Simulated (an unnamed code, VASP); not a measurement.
## One calculation of RbBr, two programs

```xyz
2
Lattice="0.0000 3.5449 3.4608 3.5449 0.0000 3.4608 3.5449 3.5449 0.0000" Properties=species:S:1:pos:R:3 pbc="T T T"
Rb    0.0000    0.0000    0.0000
Br    3.5449    3.5449    3.4608
```

Change from the starting cell: biaxial_xy strain +2.4%.

Alike in both runs: task single point; functional HSE06; k mesh 4 × 4 × 4; no spin polarisation.

|  | VASP | unnamed code |
| --- | --- | --- |
| version | VASP 6.6.1 | unnamed code |
| potentials or method | VASP PAW PBE potentials, release 64 (Rb_sv, Br) | plane waves, PAW |
| plane-wave cutoff (eV) | 520 | 420 |
| occupations | gaussian, width 0.01 eV | fixed |
| valence electrons in the cell | 16 | 16 |

```tsv
	VASP	unnamed code	unnamed code less VASP
gap on the k mesh at the Fermi level (eV)	5.30	5.30	0.000
pressure (GPa)	-0.3	-0.3	0.00
traceless stress, the component that is largest in VASP (GPa)	0.36	0.36	-0.002
```

The unnamed code's warnings: stress exchange threshold loose, stress scf threshold loose.
